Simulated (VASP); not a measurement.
# Zr3Se4 in VASP: a series of runs, part 2 of 2

VASP 6.6.1. The steps go on from the part before.

## 3. Single point, LDA

This run uses another cell than the first one, of 23.40 Å³/atom.

Input file INCAR:

```
SYSTEM = Zr3Se4
  PREC = Accurate
  ENCUT = 500
  EDIFF = 1E-6
  ISMEAR = -1
  SIGMA = 0.02
  LREAL = .False.
  LASPH = .True.
  NELM = 120
  ALGO = Normal
  ISIF = 2
  LWAVE = .False.
  LCHARG = .True.
  GGA = CA
  LELF = .True.
  LVHAR = .True.
  NBANDS = 39
  GGA_COMPAT = .False.
```

Input file KPOINTS:

```
regular mesh
0
Gamma
  5 5 9
  0 0 0
```

Input file POSCAR:

```
Zr3Se4
1.0
    3.9825440642     -5.4083666169      0.0000000000
    3.9825440642      5.4083666169      0.0000000000
    0.0000000000      0.0000000000      3.8023402463
Zr Se
3 4
Direct
    0.5000000000      0.0000000000      0.0000000000
    0.0000000000      0.0000000000      0.5000000000
    0.0000000000      0.5000000000      0.0000000000
    0.2575210000      0.2575210000      0.0000000000
    0.2641490000      0.7358510000      0.5000000000
    0.7424790000      0.7424790000      0.0000000000
    0.7358510000      0.2641490000      0.5000000000
```

Potentials or basis: VASP PAW LDA potentials, release 64 (Zr_sv, Se).

Command:

```
> cat potpaw_LDA.64/Zr_sv/POTCAR potpaw_LDA.64/Se/POTCAR > POTCAR
> mpirun -np 1 vasp_std > vasp.out
```

OUTCAR:

```text
SYSTEM = Zr3Se4
   PREC = Accurate
   ENCUT = 500
   EDIFF = 1E-6
   ISMEAR = -1
   LREAL = .False.
   LASPH = .True.
   NELM = 120
   ISIF = 2
   GGA = CA

 ion  position               nearest neighbor table
   1  0.500  0.000  0.000-   4 2.70   6 2.70   5 2.76   7 2.76   5 2.76   7 2.76   2 3.86   2 3.86
                             2 3.86   2 3.86
   2  0.000  0.000  0.500-   4 2.80   6 2.80   4 2.80   6 2.80   5 2.86   7 2.86   1 3.86   3 3.86
                             1 3.86   3 3.86   3 3.86   3 3.86   1 3.86   1 3.86
   3  0.000  0.500  0.000-   4 2.70   6 2.70   5 2.76   7 2.76   5 2.76   7 2.76   2 3.86   2 3.86
                             2 3.86   2 3.86
   4  0.258  0.258  0.000-   1 2.70   3 2.70   2 2.80   2 2.80
   5  0.264  0.736  0.500-   1 2.76   3 2.76   1 2.76   3 2.76   2 2.86
   6  0.742  0.742  0.000-   1 2.70   3 2.70   2 2.80   2 2.80
   7  0.736  0.264  0.500-   1 2.76   3 2.76   1 2.76   3 2.76   2 2.86

  LATTYP: Found a base centered orthorhombic cell.
 ALAT       =     7.9650881284
 B/A-ratio  =     1.3580180231
 C/A-ratio  =     0.4773757911

  Lattice vectors:

 A1 = (   3.9825440642,  -5.4083666169,   0.0000000000)
 A2 = (   3.9825440642,   5.4083666169,   0.0000000000)
 A3 = (   0.0000000000,   0.0000000000,   3.8023402463)

Analysis of symmetry for initial positions (statically):
=====================================================================
 Subroutine PRICEL returns:
 Original cell was already a primitive cell.

 Routine SETGRP: Setting up the symmetry group for a
 base centered orthorhombic supercell.

 Subroutine GETGRP returns: Found  8 space group operations
 (whereof  8 operations were pure point group operations)
 out of a pool of  8 trial point group operations.

The static configuration has the point symmetry D_2h.

Analysis of symmetry for dynamics (positions and initial velocities):
=====================================================================
[... 143 lines left out ...]
  Thomas-Fermi vector in A             =   2.307802
   LORBIT       =      0    0 simple, 1 ext, 2 COOP (PROOUT), +10 PAW based schemes
   GGA     = CA    functional components
   LHFCALC =     F    Hartree Fock is set to
   AEXX    =    0.0000 exact exchange contribution
   IVDW    =     0    specifies the selected vdW correction
   LEPSILON=     F    determine dielectric tensor
   LRPA    =     F    only Hartree local field effects (RPA)
 non-spin polarized calculation
  energy-cutoff  :      500.00
  volume of cell :      163.80
 maximum number of plane-waves:      4184
 NGX is ok and might be reduce to    50

 number of electron      59.9999996 magnetization

 Free energy of the ion-electron system (eV)
  ---------------------------------------------------
  ext. energy  EPLUGINS =         0.00000000
  ---------------------------------------------------
  free energy    TOTEN  =       -53.83978256 eV

  energy without entropy =      -53.83455307  energy(sigma->0) =      -53.83716782

 E-fermi :   6.9355     XC(G=0): -10.4130

 val. band max:        6.9279372309   @ k =   0.0000   0.0000   0.0000
 cond. band min:       6.9378162414   @ k =  -0.4000   0.4000   0.1111
 fundamental gap:      0.0098790104
 Fermi energy:         6.9355108888

 k-point     1 :       0.0000    0.0000    0.0000
  band No.  band energies     occupation
      1     -42.9634      2.00000
      2     -42.9600      2.00000
      3     -42.7134      2.00000
      4     -21.2668      2.00000
      5     -21.1981      2.00000
      6     -21.1346      2.00000
[... 997 lines left out ...]
     38       8.8116      0.00000
     39       9.1710      0.00000

 [... further k-points ...]

------------------------ aborting loop because EDIFF is reached ----------------------------------------

  FORCE on cell =-STRESS in cart. coord.  units (eV):
  Direction    XX          YY          ZZ          XY          YZ          ZX
  --------------------------------------------------------------------------------------
  -------------------------------------------------------------------------------------
  Total       -9.5065285     -9.8832165     -8.6629024      0.0000000      0.0000000      0.0000000
  in kB      -92.9875604    -96.6721115    -84.7356796      0.0000000      0.0000000      0.0000000
  external PRESSURE =     -91.4651172 kB  Pullay stress =       0.0000000 kB

 VOLUME and BASIS-vectors are now :
 -----------------------------------------------------------------------------
  energy-cutoff  :      500.00
  volume of cell :      163.80
      direct lattice vectors                 reciprocal lattice vectors
     3.982544064 -5.408366617  0.000000000     0.125547889 -0.092449354  0.000000000
     3.982544064  5.408366617  0.000000000     0.125547889  0.092449354  0.000000000
     0.000000000  0.000000000  3.802340246     0.000000000  0.000000000  0.262995928

 POSITION                                       TOTAL-FORCE (eV/Angst)
 -----------------------------------------------------------------------------------
      1.99127     -2.70418      0.00000        -0.000000     -0.000000      0.000000
      0.00000      0.00000      1.90117        -0.000000      0.000000      0.000000
      1.99127      2.70418      0.00000        -0.000000      0.000000      0.000000
      2.05118      0.00000      0.00000        -0.519830      0.000000      0.000000
      3.98254      2.55114      1.90117        -0.000000      0.316528      0.000000
      5.91391      0.00000      0.00000         0.519830      0.000000      0.000000
      3.98254     -2.55114      1.90117        -0.000000     -0.316528      0.000000
 -----------------------------------------------------------------------------------
    total drift:                               -0.000000      0.000000     -0.000000

  FREE ENERGIE OF THE ION-ELECTRON SYSTEM (eV)
  ---------------------------------------------------
  free  energy   TOTEN  =       -53.8397825553 eV

  energy  without entropy=      -53.8345530748  energy(sigma->0) =      -53.83716782
```

It took 8 min on 1 thread of Oxide Virtual Turin-like, shared host; peak memory 0.31 GiB.

What came out:

| Property | Result |
| --- | --- |
| Free energy | -53.8398 eV |
| Pressure | -9.1 GPa |
| Largest force | 0.520 eV/Å |
| Band gap on the k mesh | zero (bands 30 and 31 overlap by 0.96 eV) |

Forces on the atoms (eV/Å):
```
Zr   0.000  0.000  0.000
Zr   0.000  0.000  0.000
Zr   0.000  0.000  0.000
Se  -0.520  0.000  0.000
Se   0.000  0.317  0.000
Se   0.520  0.000  0.000
Se   0.000 -0.317  0.000
```

Caveat: the cell stands under tension.

## 4. Single point, LDA

This run uses another cell than the first one, of 22.72 Å³/atom.

Input file INCAR:

```
SYSTEM = Zr3Se4
PREC = Accurate
ENCUT = 500
EDIFF = 1E-6
ISMEAR = -1
SIGMA = 0.02
LREAL = .False.
LASPH = .True.
NELM = 120
ALGO = Normal
ISIF = 2
LWAVE = .False.
LCHARG = .False.
GGA = CA
NBANDS = 39
GGA_COMPAT = .False.
```

Input file KPOINTS:

```
Automatic mesh
0
Gamma
  5 5 9
  0 0 0
```

Input file POSCAR:

```
Zr3Se4
1.0
    3.9434970000     -5.3553400000      0.0000000000
    3.9434970000      5.3553400000      0.0000000000
    0.0000000000      0.0000000000      3.7650600000
Zr Se
3 4
Direct
    0.5000000000      0.0000000000      0.0265600017
    0.0000000000      0.0000000000      0.5000000000
    0.0000000000      0.5000000000      0.0000000000
    0.2575210000      0.2575210000      0.0000000000
    0.2641490000      0.7358510000      0.5000000000
    0.7424790000      0.7424790000      0.0000000000
    0.7358510000      0.2641490000      0.5000000000
```

Command:

```
> cat potpaw_LDA.64/Zr_sv/POTCAR potpaw_LDA.64/Se/POTCAR > POTCAR
> mpirun -np 1 vasp_std > vasp.out
```

Run time: 9 min. Hardware: 1 thread of Oxide Virtual Turin-like, shared host; peak memory 0.37 GiB.

The run converged. Its results:

```yaml
Free_energy: -54.0564 eV
Pressure: -6.7 GPa
Largest_force: 0.438 eV/Å
Band_gap_on_the_k_mesh: zero (bands 30 and 31 overlap by 0.98 eV)
```

Forces on the atoms (eV/Å):
```
Zr   0.000  0.000 -0.438
Zr   0.000  0.000 -0.053
Zr   0.000  0.000 -0.074
Se  -0.333 -0.016  0.032
Se  -0.054  0.194  0.250
Se   0.333  0.016  0.032
Se   0.054 -0.194  0.250
```

Stress tensor (GPa, compression positive):
```
-6.77 -0.02  0.00
-0.02 -7.32  0.00
 0.00  0.00 -6.11
```

Levels at points of the mesh, in eV from the Fermi level:
```csv
k point,band 26,band 27,band 28,band 29,band 30,band 31,band 32,band 33,band 34,band 35
"(0.00, 0.00, 0.00)",-2.26,-1.86,-1.82,-1.55,-0.57,-0.25,0.01,0.02,0.81,1.00
```

Caveat: the cell stands under tension.

## 5. Summary

| cell | gap on the mesh (eV) | pressure (GPa) | largest force (eV/Å) |
| --- | --- | --- | --- |
| a = 6.583, b = 6.583, c = 3.727 Å, angles 90.0, 90.0, 107.3°, 7 atoms, atomic positions A | none | -4.1 | 0.12 |
| a = 6.716, b = 6.716, c = 3.802 Å, angles 90.0, 90.0, 107.3°, 7 atoms, atomic positions A | none | -9.1 | 0.52 |
| a = 6.651, b = 6.651, c = 3.765 Å, angles 90.0, 90.0, 107.3°, 7 atoms, atomic positions B | none | -6.7 | 0.44 |

Alike in all rows: task single point; level LDA; potentials or basis VASP PAW LDA potentials, release 64 (Zr_sv, Se); no spin polarisation; k mesh 5 × 5 × 9; cutoff (eV) 500; smearing fermi-dirac 0.02 eV.

Caveats: the cell stands under tension.

Total energies depend on the potentials used, so only differences within one code and one set of settings carry meaning.
